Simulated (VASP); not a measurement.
Here is a VASP 6.6.1 calculation.

INCAR

```
SYSTEM = SrMg
PREC = Accurate
ENCUT = 600
EDIFF = 1E-6
ISMEAR = 0
SIGMA = 0.15
LREAL = .FALSE.
LASPH = .TRUE.
NELM = 120
ALGO = Normal
ISIF = 2
LWAVE = .FALSE.
LCHARG = .FALSE.
GGA = CA
NBANDS = 13
GGA_COMPAT = .FALSE.
```

KPOINTS

```
Automatic mesh
0
G
  15 15 10
  0 0 0
```

Contents of POSCAR:

```
SrMg
1.0
    4.0516743361      0.0000000000      0.0000000000
   -2.0258371681      3.5088529029      0.0000000000
    0.0000000000      0.0000000000      5.5893800000
Sr Mg
1 1
Direct
    0.0000000000      0.0000000000      0.0000000000
    0.6666666667      0.3333333333      0.5000000000
```

Potentials or basis: VASP PAW LDA potentials, release 64 (Sr_sv, Mg).

Command:

```console
$ cat potpaw_LDA.64/Sr_sv/POTCAR potpaw_LDA.64/Mg/POTCAR > POTCAR
$ mpirun -np 1 vasp_std > vasp.out
```

(1) Estimate the band gap on the k mesh.

(2) What does it give for the pressure?

Answers

(1) zero (bands 6 and 7 overlap by 0.79 eV).

(2) -1.6 GPa.

Timing: the LDA single point behind this (2 atoms in its input) took 2.2 min (wall time) on one MPI rank of Intel Xeon 8481C. The host was shared with other jobs.
